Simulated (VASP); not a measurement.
# SnO2 (P4_2/mnm) in VASP: single point with LDA

Aim: the single point of SnO2 with LDA.

Everything below comes from runs of VASP 6.6.1. Logs are shortened: lines on timing, memory, paths and dates and some standing lists are left out, and cuts for length are marked.

## 1. The cell of the first run

It takes space group P4_2/mnm (No. 136, tetragonal). Conventional cell: a = 4.770 Å, b = 4.770 Å, c = 3.210 Å, α = 90.00°, β = 90.00°, γ = 90.00°. Sn (site symmetry mmm) has 6 O at 2.07 Å within 2.7 Å. Within 2.7 Å of O (site symmetry m2m) lie 3 Sn at 2.07 Å and 1 O at 2.60 Å.

## 2. Single point, LDA

The input, INCAR:

```
SYSTEM = SnO2
PREC = Accurate
ENCUT = 600
EDIFF = 1E-6
ISMEAR = 0
SIGMA = 0.1
LREAL = .FALSE.
LASPH = .TRUE.
NELM = 120
ALGO = Normal
ISIF = 2
LWAVE = .FALSE.
LCHARG = .TRUE.
LELF = .TRUE.
LVHAR = .TRUE.
NBANDS = 35
GGA_COMPAT = .FALSE.
```

The input, KPOINTS:

```
regular mesh
0
G
  4 4 6
  0 0 0
```

The input, POSCAR:

```
SnO2
1.0
    4.7700000000      0.0000000000      0.0000000000
    0.0000000000      4.7700000000      0.0000000000
    0.0000000000      0.0000000000      3.2100000000
Sn O
2 4
Direct
    0.0000000000      0.0000000000      0.0000000000
    0.5000000000      0.5000000000      0.5000000000
    0.3070000000      0.3070000000      0.0000000000
    0.6930000000      0.6930000000      0.0000000000
    0.1930000000      0.8070000000      0.5000000000
    0.8070000000      0.1930000000      0.5000000000
```

Potentials or basis: VASP PAW LDA potentials, release 64 (Sn_d, O).

The run is started by

```
> cat potpaw_LDA.64/Sn_d/POTCAR potpaw_LDA.64/O/POTCAR > POTCAR
> mpirun -np 1 vasp_std > vasp.out
```

OUTCAR:

```text
SYSTEM = SnO2
   PREC = Accurate
   ENCUT = 600
   EDIFF = 1E-6
   ISMEAR = 0
   LREAL = .FALSE.
   LASPH = .TRUE.
   NELM = 120
   ISIF = 2

 ion  position               nearest neighbor table
   1  0.000  0.000  0.000-   5 2.07   6 2.07   5 2.07   6 2.07   3 2.07   4 2.07   2 3.74   2 3.74
                             2 3.74   2 3.74   2 3.74   2 3.74   2 3.74   2 3.74
   2  0.500  0.500  0.500-   3 2.07   4 2.07   3 2.07   4 2.07   5 2.07   6 2.07   1 3.74   1 3.74
                             1 3.74   1 3.74   1 3.74   1 3.74   1 3.74   1 3.74
   3  0.307  0.307  0.000-   2 2.07   2 2.07   1 2.07
   4  0.693  0.693  0.000-   2 2.07   2 2.07   1 2.07
   5  0.193  0.807  0.500-   1 2.07   1 2.07   2 2.07
   6  0.807  0.193  0.500-   1 2.07   1 2.07   2 2.07

  LATTYP: Found a simple tetragonal cell.
 ALAT       =     4.7700000000
 C/A-ratio  =     0.6729559748

  Lattice vectors:

 A1 = (   4.7700000000,   0.0000000000,   0.0000000000)
 A2 = (   0.0000000000,   4.7700000000,   0.0000000000)
 A3 = (   0.0000000000,   0.0000000000,   3.2100000000)

Analysis of symmetry for initial positions (statically):
=====================================================================
 Subroutine PRICEL returns:
 Original cell was already a primitive cell.

 Routine SETGRP: Setting up the symmetry group for a
 simple tetragonal supercell.

 Subroutine GETGRP returns: Found 16 space group operations
 (whereof  8 operations were pure point group operations)
 out of a pool of 16 trial point group operations.

The static configuration has the point symmetry D_2h.
 The point group associated with its full space group is D_4h.

Analysis of symmetry for dynamics (positions and initial velocities):
=====================================================================
 Subroutine PRICEL returns:
 Original cell was already a primitive cell.

 Routine SETGRP: Setting up the symmetry group for a
 simple tetragonal supercell.

 Subroutine GETGRP returns: Found 16 space group operations
 (whereof  8 operations were pure point group operations)
 out of a pool of 16 trial point group operations.

The dynamic configuration has the point symmetry D_2h.
 The point group associated with its full space group is D_4h.

 Subroutine INISYM returns: Found 16 space group operations
 (whereof  8 operations are pure point group operations),
 and found     1 'primitive' translations

----------------------------------------------------------------------------------------

                                     Primitive cell

  volume of cell :      73.0368

  direct lattice vectors                    reciprocal lattice vectors
     4.770000000  0.000000000  0.000000000     0.209643606  0.000000000  0.000000000
     0.000000000  4.770000000  0.000000000     0.000000000  0.209643606  0.000000000
     0.000000000  0.000000000  3.210000000     0.000000000  0.000000000  0.311526480

  length of vectors
     4.770000000  4.770000000  3.210000000     0.209643606  0.209643606  0.311526480

  position of ions in fractional coordinates (direct lattice)
     0.000000000  0.000000000  0.000000000
     0.500000000  0.500000000  0.500000000
     0.307000000  0.307000000  0.000000000
     0.693000000  0.693000000  0.000000000
     0.193000000  0.807000000  0.500000000
     0.807000000  0.193000000  0.500000000

  ion indices of the primitive-cell ions
   primitive index   ion index
                 1           1
                 2           2
                 3           3
                 4           4
                 5           5
                 6           6

----------------------------------------------------------------------------------------

 KPOINTS: regular mesh

Automatic generation of k-mesh.
 Grid dimensions read from file:
 generate k-points for:    4    4    6

 Generating k-lattice:

  Cartesian coordinates                     Fractional coordinates (reciprocal lattice)
     0.052410901  0.000000000  0.000000000     0.250000000  0.000000000  0.000000000
     0.000000000  0.052410901  0.000000000     0.000000000  0.250000000  0.000000000
     0.000000000  0.000000000  0.051921080     0.000000000  0.000000000  0.166666667

  Length of vectors
     0.052410901  0.052410901  0.051921080

  Shift w.r.t. Gamma in fractional coordinates (k-lattice)
     0.000000000  0.000000000  0.000000000

 Subroutine IBZKPT returns following result:
 ===========================================

 Found     24 irreducible k-points:

 Following reciprocal coordinates:
            Coordinates               Weight
  0.000000  0.000000  0.000000      1.000000
  0.250000  0.000000  0.000000      4.000000
  0.500000  0.000000  0.000000      2.000000
  0.250000  0.250000  0.000000      4.000000
  0.500000  0.250000  0.000000      4.000000
  0.500000  0.500000  0.000000      1.000000
[... 16 lines left out ...]
  0.500000  0.250000  0.500000      4.000000
  0.500000  0.500000  0.500000      1.000000
   k-points           NKPTS =     24   k-points in BZ     NKDIM =     24   number of bands    NBANDS=     35
   number of dos      NEDOS =    301   number of ions     NIONS =      6
   total plane-waves  NPLWV =  44800
   dimension x,y,z NGX =    40 NGY =   40 NGZ =   28
   dimension x,y,z NGXF=    80 NGYF=   80 NGZF=   56
   ions per type =               2   4
   NGX,Y,Z   is equivalent  to a cutoff of  13.94, 13.94, 14.50 a.u.
   NGXF,Y,Z  is equivalent  to a cutoff of  27.88, 27.88, 29.00 a.u.
 SYSTEM =  SnO2
   PREC   = accura    normal or accurate (medium, high low for compatibility)
   ISTART =      0    job   : 0-new  1-cont  2-samecut
   ICHARG =      2    charge: 1-file 2-atom 10-const
   ISPIN  =      1    spin polarized calculation?
   LNONCOLLINEAR =      F non collinear calculations
   LSORBIT =      F    spin-orbit coupling
   LASPH  =      T    aspherical Exc in radial PAW
   ENCUT  =  600.0 eV  44.10 Ry    6.64 a.u.   9.53  9.53  6.41*2*pi/ulx,y,z
   NELM   =    120;   NELMIN=  2; NELMDL= -5     # of ELM steps
   EDIFF  = 0.1E-05   stopping-criterion for ELM
   LREAL  =      F    real-space projection
   EDIFFG = 0.1E-04   stopping-criterion for IOM
   NSW    =      0    number of steps for IOM
   IBRION =     -1    ionic relax: 0-MD 1-quasi-New 2-CG
   NFREE  =      0    steps in history (QN), initial steepest desc. (CG)
   ISIF   =      2    stress and relaxation
   ISYM   =      2    0-nonsym 1-usesym 2-fastsym
   POTIM  = 0.5000    time-step for ionic-motion
   TEBEG  =    0.0;   TEEND  =   0.0 temperature during run
   PSTRESS=    0.0 pullay stress
   NELECT =      52.0000    total number of electrons
   NUPDOWN=      -1.0000    fix difference up-down
   EMIN   =  10.00;   EMAX   =-10.00  energy-range for DOS
   EFERMI =   0.00;   METHOD = LEGACY
   ISMEAR =     0;   SIGMA  =   0.10  broadening in eV -4-tet -1-fermi 0-gaus
   EFERMI_NEDOS =   21; number of points for ismear=-14 and -15
   IALGO  =     38    algorithm
   IMIX   =      4    mixing-type and parameters
     AMIX     =   0.40;   BMIX     =  1.00
     AMIX_MAG =   1.60;   BMIX_MAG =  1.00
  volume/ion in A,a.u.               =      12.17        82.15
  Fermi-wavevector in a.u.,A,eV,Ry     =   1.461825  2.762448 29.074725  2.136932
  Thomas-Fermi vector in A             =   2.578111
   LORBIT       =      0    0 simple, 1 ext, 2 COOP (PROOUT), +10 PAW based schemes
   GGA     = CA    functional components
   LHFCALC =     F    Hartree Fock is set to
   AEXX    =    0.0000 exact exchange contribution
   IVDW    =     0    specifies the selected vdW correction
   LEPSILON=     F    determine dielectric tensor
   LRPA    =     F    only Hartree local field effects (RPA)
 non-spin polarized calculation
 Gauss-broadening in eV      SIGMA  =   0.10
  energy-cutoff  :      600.00
  volume of cell :       73.04
 maximum number of plane-waves:      2457
 NGX is ok and might be reduce to    40
   NGX = 19   NGY = 19   NGZ = 13

 number of electron      52.0000006 magnetization

 Free energy of the ion-electron system (eV)
  ---------------------------------------------------
  ext. energy  EPLUGINS =         0.00000000
  ---------------------------------------------------
  free energy    TOTEN  =       -42.27171881 eV

  energy without entropy =      -42.27171881  energy(sigma->0) =      -42.27171881

 E-fermi :   6.1068     XC(G=0): -11.6909

 val. band max:        5.6197727738   @ k =   0.0000   0.0000   0.0000
 cond. band min:       6.5438803450   @ k =   0.0000   0.0000   0.0000
 fundamental gap:      0.9241075712
 Fermi energy:         6.1067795093

 k-point     1 :       0.0000    0.0000    0.0000
  band No.  band energies     occupation
      1     -15.3510      2.00000
      2     -14.6450      2.00000
      3     -14.3920      2.00000
      4     -14.3751      2.00000
      5     -14.3751      2.00000
      6     -14.2846      2.00000
[... 27 lines left out ...]
     34      17.2118      0.00000
     35      17.7807      0.00000

 k-point     2 :       0.2500    0.0000    0.0000
  band No.  band energies     occupation
      1     -15.2625      2.00000
      2     -14.7486      2.00000
      3     -14.3900      2.00000
      4     -14.3716      2.00000
      5     -14.3715      2.00000
      6     -14.3420      2.00000
[... 27 lines left out ...]
     34      17.3130      0.00000
     35      17.7246      0.00000

 k-point     3 :       0.5000    0.0000    0.0000
  band No.  band energies     occupation
      1     -15.0228      2.00000
      2     -15.0228      2.00000
      3     -14.3809      2.00000
      4     -14.3809      2.00000
      5     -14.3678      2.00000
      6     -14.3678      2.00000
[... 27 lines left out ...]
     34      17.6558      0.00000
     35      17.7295      0.00000

 k-point     4 :       0.2500    0.2500    0.0000
  band No.  band energies     occupation
      1     -15.2151      2.00000
      2     -14.8547      2.00000
      3     -14.3845      2.00000
      4     -14.3763      2.00000
      5     -14.3679      2.00000
      6     -14.3565      2.00000
[... 27 lines left out ...]
     34      17.3163      0.00000
     35      17.6125      0.00000

 k-point     5 :       0.5000    0.2500    0.0000
  band No.  band energies     occupation
      1     -15.0645      2.00000
      2     -15.0645      2.00000
      3     -14.3728      2.00000
      4     -14.3728      2.00000
      5     -14.3723      2.00000
      6     -14.3723      2.00000
[... 638 lines left out ...]
 k-point    22 :       0.2500    0.2500    0.5000
  band No.  band energies     occupation
      1     -15.2787      2.00000
      2     -15.1153      2.00000
      3     -14.6545      2.00000
      4     -14.3820      2.00000
      5     -14.2449      2.00000
      6     -14.2419      2.00000
[... 27 lines left out ...]
     34      17.2360      0.00000
     35      17.7643      0.00000

 k-point    23 :       0.5000    0.2500    0.5000
  band No.  band energies     occupation
      1     -15.2141      2.00000
      2     -15.2141      2.00000
      3     -14.5117      2.00000
      4     -14.5117      2.00000
      5     -14.2424      2.00000
      6     -14.2424      2.00000
[... 27 lines left out ...]
     34      16.7581      0.00000
     35      18.0529      0.00000

 k-point    24 :       0.5000    0.5000    0.5000
  band No.  band energies     occupation
      1     -15.1215      2.00000
      2     -15.1215      2.00000
      3     -14.6609      2.00000
      4     -14.6609      2.00000
      5     -14.2388      2.00000
      6     -14.2388      2.00000
[... 27 lines left out ...]
     34      16.3495      0.00000
     35      18.3992      0.00000

------------------------ aborting loop because EDIFF is reached ----------------------------------------

  FORCE on cell =-STRESS in cart. coord.  units (eV):
  Direction    XX          YY          ZZ          XY          YZ          ZX
  --------------------------------------------------------------------------------------
  -------------------------------------------------------------------------------------
  Total       -1.9275088     -1.9275088     -1.9339110      0.0000000      0.0000000      0.0000000
  in kB      -42.2829381    -42.2829381    -42.4233798      0.0000000      0.0000000      0.0000000
  external PRESSURE =     -42.3297520 kB  Pullay stress =       0.0000000 kB

 VOLUME and BASIS-vectors are now :
 -----------------------------------------------------------------------------
  energy-cutoff  :      600.00
  volume of cell :       73.04
      direct lattice vectors                 reciprocal lattice vectors
     4.770000000  0.000000000  0.000000000     0.209643606  0.000000000  0.000000000
     0.000000000  4.770000000  0.000000000     0.000000000  0.209643606  0.000000000
     0.000000000  0.000000000  3.210000000     0.000000000  0.000000000  0.311526480

 POSITION                                       TOTAL-FORCE (eV/Angst)
 -----------------------------------------------------------------------------------
      0.00000      0.00000      0.00000         0.000000      0.000000     -0.000000
      2.38500      2.38500      1.60500         0.000000      0.000000     -0.000000
      1.46439      1.46439      0.00000        -0.056069     -0.056069      0.000000
      3.30561      3.30561      0.00000         0.056069      0.056069     -0.000000
      0.92061      3.84939      1.60500         0.056069     -0.056069     -0.000000
      3.84939      0.92061      1.60500        -0.056069      0.056069     -0.000000
 -----------------------------------------------------------------------------------
    total drift:                                0.000000      0.000000     -0.000000

  FREE ENERGIE OF THE ION-ELECTRON SYSTEM (eV)
  ---------------------------------------------------
  free  energy   TOTEN  =       -42.2717188064 eV

  energy  without entropy=      -42.2717188064  energy(sigma->0) =      -42.27171881
```

Wall time 1.9 min (1 thread of Intel Xeon 8481C, shared host); peak memory 0.2 GiB.

What came out:

```
Free energy            : -42.2717 eV
Pressure               : -4.2 GPa
Largest force          : 0.079 eV/Å
Band gap on the k mesh : 0.92 eV
```

Forces on the atoms (eV/Å):
```
Sn   0.000  0.000  0.000
Sn   0.000  0.000  0.000
O   -0.056 -0.056  0.000
O    0.056  0.056  0.000
O    0.056 -0.056  0.000
O   -0.056  0.056  0.000
```

Levels at points of the mesh, in eV from the valence-band top:
```
           k point  band 24  band 25  band 26  band 27  band 28  band 29
(0.00, 0.00, 0.00)    -0.79    -0.79     0.00     0.92     5.73     5.97
(0.50, 0.00, 0.00)    -1.24    -0.65    -0.65     4.08     4.08     6.70
(0.50, 0.50, 0.00)    -1.36    -0.89    -0.89     4.45     4.45     7.14
(0.00, 0.00, 0.50)    -1.66    -1.25    -1.25     5.79     5.79     9.35
(0.50, 0.00, 0.50)    -1.10    -0.75    -0.75     6.06     6.06     7.67
(0.50, 0.50, 0.50)    -0.98    -0.82    -0.82     4.51     4.51     8.48
```

Caveat: the cell stands under tension; spin-orbit coupling is left out, which moves the levels of the heavy elements.
